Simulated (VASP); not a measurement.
# Ce2TiN3 (Immm) in VASP: density of states with PBE

Aim: the density of states of Ce2TiN3 with PBE.

Everything below comes from runs of VASP 6.6.1. Logs are shortened: lines on timing, memory, paths and dates and some standing lists are left out, and cuts for length are marked.

## Step 1: The cell of the first run

The structure is orthorhombic, space group Immm (No. 71). The conventional cell has a = 3.435 Å, b = 3.740 Å, c = 12.427 Å, α = 90.00°, β = 90.00°, γ = 90.00°. Within 3.1 Å of Ce (site symmetry mm2) lie 7 N at 2.36 to 2.55 Å. Within 2.5 Å of Ti (site symmetry mmm) lie 4 N at 1.87 to 2.04 Å. N (site symmetry mmm) has 2 Ti at 1.87 Å within 2.5 Å. Within 2.7 Å of N (site symmetry mm2) lie 1 Ti at 2.04 Å and 5 Ce at 2.36 to 2.55 Å.

## Step 2: Density of states, PBE

The input, POSCAR:

```
Ce2TiN3
1.0
   -1.8700633400     -5.1532298800      6.2137481900
   -3.7401276700      0.0000000000      0.0000000000
    1.8700633400     -1.7177432900     -6.2137481900
Ce Ti N
4 2 6
Direct
    0.6766600000      0.6466800000      0.9700200000
    0.1766600000      0.6466800000      0.4700200000
    0.8233400000      0.3533200000      0.5299800000
    0.3233400000      0.3533200000      0.0299800000
    0.0000000000      0.0000000000      0.0000000000
    0.5000000000      0.0000000000      0.5000000000
    0.0000000000      0.5000000000      0.0000000000
    0.5000000000      0.5000000000      0.5000000000
    0.5819000000      0.8362000000      0.2543000000
    0.0819000000      0.8362000000      0.7543000000
    0.9181000000      0.1638000000      0.2457000000
    0.4181000000      0.1638000000      0.7457000000
```

The input, INCAR.step1:

```
PREC = Accurate
ENCUT = 520
EDIFF = 1E-6
ISMEAR = -1
SIGMA = 0.1
LREAL = F
LASPH = T
NELM = 100
ALGO = Normal
ISIF = 2
LWAVE = F
LCHARG = T
LMAXMIX = 6
GGA = PE
NBANDS = 63
```

The input, KPOINTS.step1:

```
regular mesh
0
Gamma
  5 5 5
```

The input, INCAR.step2:

```
PREC = Accurate
ENCUT = 520
EDIFF = 1E-6
ISMEAR = -5
SIGMA = 0.1
LREAL = F
LASPH = T
NELM = 100
ALGO = Normal
ISIF = 2
LWAVE = F
LCHARG = F
LMAXMIX = 6
GGA = PE
LORBIT = 10
NBANDS = 63
NEDOS = 1001
ICHARG = 11
```

The input, KPOINTS.step2:

```
regular mesh
0
Gamma
  8 8 8
```

Potentials or basis: VASP PAW PBE potentials, release 64 (Ce, Ti_sv, N).

Launch:

```sh
$ cat potpaw_PBE.64/Ce/POTCAR potpaw_PBE.64/Ti_sv/POTCAR potpaw_PBE.64/N/POTCAR > POTCAR
$ cp INCAR.step1 INCAR
$ cp KPOINTS.step1 KPOINTS
$ mpirun -np 1 vasp_std > vasp.out
$ cp INCAR.step2 INCAR
$ cp KPOINTS.step2 KPOINTS
$ mpirun -np 1 vasp_std > vasp.out
```

OUTCAR:

```text
PREC = Accurate
   ENCUT = 520
   EDIFF = 1E-6
   ISMEAR = -5
   LREAL = F
   LASPH = T
   NELM = 100
   ISIF = 2
   GGA = PE
   LORBIT = 10
   ICHARG = 11

 ion  position               nearest neighbor table
   1  0.677  0.647  0.970-   9 2.36
   2  0.177  0.647  0.470-  10 2.36
   3  0.823  0.353  0.530-  11 2.36
   4  0.323  0.353  0.030-  12 2.36
   5  0.000  0.000  0.000-   7 1.87   7 1.87  11 2.04  10 2.04
   6  0.500  0.000  0.500-   8 1.87   8 1.87  12 2.04   9 2.04
   7  0.000  0.500  0.000-   5 1.87   5 1.87
   8  0.500  0.500  0.500-   6 1.87   6 1.87
   9  0.582  0.836  0.254-   6 2.04   1 2.36
  10  0.082  0.836  0.754-   5 2.04   2 2.36
  11  0.918  0.164  0.246-   5 2.04   3 2.36
  12  0.418  0.164  0.746-   6 2.04   4 2.36

  LATTYP: Found a base centered monoclinic cell.
 ALAT       =    12.8936121516
 B/A-ratio  =     0.2900760180
 C/A-ratio  =     0.5328974603
 COS(beta)  =    -0.2664487298

  Lattice vectors:

 A1 = (   1.8700643300,   1.7177432900,   6.2137481900)
 A2 = (  -1.8700633400,   1.7177432900,   6.2137481900)
 A3 = (   0.0000000000,  -6.8709731700,   0.0000000000)

Analysis of symmetry for initial positions (statically):
=====================================================================
 Subroutine PRICEL returns following result:

  LATTYP: Found a body centered orthorhombic cell.
 ALAT       =     3.4354865850
 B/A-ratio  =     1.0886747998
 C/A-ratio  =     3.6173904547

  Lattice vectors:

 A1 = (  -1.8700633400,  -1.7177432950,   6.2137481900)
 A2 = (   1.8700643300,   1.7177432900,   6.2137481900)
 A3 = (  -1.8700643300,   1.7177432950,  -6.2137481900)

   2 primitive cells build up your supercell.

 Routine SETGRP: Setting up the symmetry group for a
 base centered monoclinic supercell.

 Subroutine GETGRP returns: Found  4 space group operations
 (whereof  4 operations were pure point group operations)
 out of a pool of  4 trial point group operations.

The static configuration has the point symmetry C_2h.

Analysis of symmetry for dynamics (positions and initial velocities):
=====================================================================
 Subroutine PRICEL returns following result:

  LATTYP: Found a body centered orthorhombic cell.
 ALAT       =     3.4354865850
 B/A-ratio  =     1.0886747998
 C/A-ratio  =     3.6173904547

  Lattice vectors:

 A1 = (  -1.8700633400,  -1.7177432950,   6.2137481900)
 A2 = (   1.8700643300,   1.7177432900,   6.2137481900)
 A3 = (  -1.8700643300,   1.7177432950,  -6.2137481900)

   2 primitive cells build up your supercell.

 Routine SETGRP: Setting up the symmetry group for a
 base centered monoclinic supercell.

 Subroutine GETGRP returns: Found  4 space group operations
 (whereof  4 operations were pure point group operations)
 out of a pool of  4 trial point group operations.

The dynamic configuration has the point symmetry C_2h.

 Subroutine INISYM returns: Found  4 space group operations
 (whereof  4 operations are pure point group operations),
 and found     2 'primitive' translations

----------------------------------------------------------------------------------------

                                     Primitive cell

  volume of cell :      79.8414

  direct lattice vectors                    reciprocal lattice vectors
    -1.870063340 -1.717743295  6.213748190    -0.267370552  0.000000000  0.080466752
     1.870064330  1.717743290  6.213748190     0.000000000  0.291079582  0.080466730
    -1.870064330  1.717743295 -6.213748190    -0.267370552  0.291079582  0.000000021

  length of vectors
     6.712558789  6.712559063  6.712559065     0.279216601  0.301997050  0.395239592

  position of ions in fractional coordinates (direct lattice)
     0.353320000  0.353320000  0.000000000
     0.646680000  0.646680000  1.000000000
[... 27 lines left out ...]
     0.000000000 -0.018192474 -0.015087512     0.000000000  0.000000000  0.125000000

  Length of vectors
     0.018874816  0.034902074  0.023634702

  Shift w.r.t. Gamma in fractional coordinates (k-lattice)
     0.000000000  0.000000000  0.000000000

 TETIRR: Found    768 inequivalent tetrahedra from     3072

 Subroutine IBZKPT returns following result:
 ===========================================

 Found    150 irreducible k-points:

 Following reciprocal coordinates:
            Coordinates               Weight
  0.000000  0.000000  0.000000      1.000000
  0.125000  0.000000  0.000000      2.000000
  0.250000  0.000000  0.000000      2.000000
  0.375000  0.000000  0.000000      2.000000
  0.500000  0.000000  0.000000      1.000000
  0.000000  0.125000  0.000000      4.000000
[... 16 lines left out ...]
  0.125000  0.375000 -0.000000      4.000000
  0.250000  0.375000  0.000000      4.000000
 [... further k-points ...]
   k-points           NKPTS =    150   k-points in BZ     NKDIM =    150   number of bands    NBANDS=     63
   number of dos      NEDOS =   1001   number of ions     NIONS =     12
   total plane-waves  NPLWV =  89600
   dimension x,y,z NGX =    64 NGY =   28 NGZ =   50
   dimension x,y,z NGXF=   128 NGYF=   56 NGZF=  100
   ions per type =               4   2   6
   NGX,Y,Z   is equivalent  to a cutoff of  12.84, 12.45, 12.38 a.u.
   NGXF,Y,Z  is equivalent  to a cutoff of  25.68, 24.89, 24.77 a.u.
 SYSTEM =  unknown system
   PREC   = accura    normal or accurate (medium, high low for compatibility)
   ISTART =      0    job   : 0-new  1-cont  2-samecut
   ICHARG =     11    charge: 1-file 2-atom 10-const
   ISPIN  =      1    spin polarized calculation?
   LNONCOLLINEAR =      F non collinear calculations
   LSORBIT =      F    spin-orbit coupling
   LASPH  =      T    aspherical Exc in radial PAW
   ENCUT  =  520.0 eV  38.22 Ry    6.18 a.u.  15.41  6.95 12.48*2*pi/ulx,y,z
   NELM   =    100;   NELMIN=  2; NELMDL=  0     # of ELM steps
   EDIFF  = 0.1E-05   stopping-criterion for ELM
   LREAL  =      F    real-space projection
   EDIFFG = 0.1E-04   stopping-criterion for IOM
   NSW    =      0    number of steps for IOM
   IBRION =     -1    ionic relax: 0-MD 1-quasi-New 2-CG
   NFREE  =      0    steps in history (QN), initial steepest desc. (CG)
   ISIF   =      2    stress and relaxation
   ISYM   =      2    0-nonsym 1-usesym 2-fastsym
   POTIM  = 0.5000    time-step for ionic-motion
   TEBEG  =    0.0;   TEEND  =   0.0 temperature during run
   PSTRESS=    0.0 pullay stress
   NELECT =     102.0000    total number of electrons
   NUPDOWN=      -1.0000    fix difference up-down
   EMIN   =  10.00;   EMAX   =-10.00  energy-range for DOS
   EFERMI =   0.00;   METHOD = LEGACY
   ISMEAR =    -5;   SIGMA  =   0.10  broadening in eV -4-tet -1-fermi 0-gaus
   EFERMI_NEDOS =   21; number of points for ismear=-14 and -15
   IALGO  =     38    algorithm
   IMIX   =      4    mixing-type and parameters
     AMIX     =   0.40;   BMIX     =  1.00
     AMIX_MAG =   1.60;   BMIX_MAG =  1.00
  volume/ion in A,a.u.               =      13.31        89.80
  Fermi-wavevector in a.u.,A,eV,Ry     =   1.409902  2.664328 27.045964  1.987822
  Thomas-Fermi vector in A             =   2.531910
   LORBIT       =     10    0 simple, 1 ext, 2 COOP (PROOUT), +10 PAW based schemes
   GGA     = PE    functional components
   LHFCALC =     F    Hartree Fock is set to
   AEXX    =    0.0000 exact exchange contribution
   IVDW    =     0    specifies the selected vdW correction
   LEPSILON=     F    determine dielectric tensor
   LRPA    =     F    only Hartree local field effects (RPA)
 non-spin polarized calculation
 Fermi weights with tetrahedron method with Bloechl corrections
  energy-cutoff  :      520.00
  volume of cell :      159.68
 maximum number of plane-waves:      4328
 NGX is ok and might be reduce to    64

 number of electron     102.0000010 magnetization

 Free energy of the ion-electron system (eV)
  ---------------------------------------------------
  ext. energy  EPLUGINS =         0.00000000
  ---------------------------------------------------
  free energy    TOTEN  =      -106.08620397 eV

  energy without entropy =     -106.08620397  energy(sigma->0) =     -106.08620397

 E-fermi :   9.6848     XC(G=0): -12.1782

 val. band max:        9.6924211543   @ k =   0.2500  -0.3750   0.1250
 cond. band min:       9.6337912930   @ k =   0.5000   0.0000   0.0000
 fundamental gap:     -0.0586298613
 Fermi energy:         9.6848131525

 k-point     1 :       0.0000    0.0000    0.0000
  band No.  band energies     occupation
      1     -47.0402      2.00000
      2     -47.0350      2.00000
      3     -24.6959      2.00000
      4     -24.5132      2.00000
      5     -24.4740      2.00000
      6     -24.4010      2.00000
[... 1573 lines left out ...]
     62      10.2556      0.00000
     63      10.2652      0.00000

 [... further k-points ...]
[... 5 lines left out ...]
  --------------------------------------------------------------------------------------
  -------------------------------------------------------------------------------------
  Total       22.1466987      2.4286677     12.5507589      0.0000000      0.0247349      0.0000010
  in kB      222.2087981     24.3680261    125.9279811      0.0000000      0.2481777      0.0000100
  external PRESSURE =     124.1682684 kB  Pullay stress =       0.0000000 kB

 VOLUME and BASIS-vectors are now :
 -----------------------------------------------------------------------------
  energy-cutoff  :      520.00
  volume of cell :      159.68
      direct lattice vectors                 reciprocal lattice vectors
    -1.870063340 -5.153229880  6.213748190     0.000000000 -0.145539791  0.040233365
    -3.740127670  0.000000000  0.000000000    -0.267370552  0.000000000 -0.080466709
     1.870063340 -1.717743290 -6.213748190     0.000000000 -0.145539791 -0.120700096

 POSITION                                       TOTAL-FORCE (eV/Angst)
 -----------------------------------------------------------------------------------
     -1.87006     -5.15323     -1.82287        -0.000000      0.001968     -0.633179
     -1.87006     -1.71774     -1.82287        -0.000000      0.001968     -0.633179
     -1.87006     -5.15323      1.82287         0.000000     -0.001968      0.633179
     -1.87006     -1.71774      1.82287         0.000000     -0.001968      0.633179
      0.00000      0.00000      0.00000         0.000000     -0.000000     -0.000000
      0.00000     -3.43549      0.00000         0.000000      0.000000     -0.000000
     -1.87006      0.00000      0.00000        -0.000000      0.000000     -0.000000
     -1.87006     -3.43549      0.00000        -0.000000      0.000000     -0.000000
     -3.74013     -3.43549      2.03562         0.000000      0.001390      0.328530
     -1.87006     -1.71774     -4.17812         0.000000      0.001390      0.328530
     -1.87006     -5.15323      4.17812        -0.000000     -0.001390     -0.328530
     -0.00000     -3.43549     -2.03562        -0.000000     -0.001390     -0.328530
 -----------------------------------------------------------------------------------
    total drift:                                0.000000      0.000000      0.000000

  FREE ENERGIE OF THE ION-ELECTRON SYSTEM (eV)
  ---------------------------------------------------
  free  energy   TOTEN  =      -106.0862039703 eV

  energy  without entropy=     -106.0862039703  energy(sigma->0) =     -106.08620397

 total charge

# of ion       s       p       d       f       tot
--------------------------------------------------
    1        2.034   5.770   1.032   0.937   9.773
    2        2.034   5.770   1.032   0.937   9.773
    3        2.034   5.770   1.032   0.937   9.773
    4        2.034   5.770   1.032   0.937   9.773
    5        2.257   6.339   2.044   0.000  10.640
    6        2.257   6.339   2.044   0.000  10.640
    7        1.286   2.522   0.000   0.000   3.807
    8        1.286   2.522   0.000   0.000   3.807
    9        1.270   2.415   0.000   0.000   3.685
   10        1.270   2.415   0.000   0.000   3.685
   11        1.270   2.415   0.000   0.000   3.685
   12        1.270   2.415   0.000   0.000   3.685
--------------------------------------------------
tot         20.301  50.460   8.216   3.747  82.725
```

It took 56 min on 1 thread of Intel Xeon Platinum 8259CL at 2.50GHz (Skylake/Cascade Lake), shared host; peak memory 1.2 GiB.

Results:

```
Valence electrons inside the program's atomic spheres : Ce 9.77; Ti 10.64; N 3.81, 3.69
```

Caveat: spin-orbit coupling is left out, which moves the levels of the heavy elements; the run has no spin polarisation; without U or exact exchange the f levels are misplaced, which can close gaps and shift moments and volumes; tetrahedron occupations give inexact forces and stress in metals. Spin polarisation is off, so any magnetic state and its effect on volume and gap are missing.
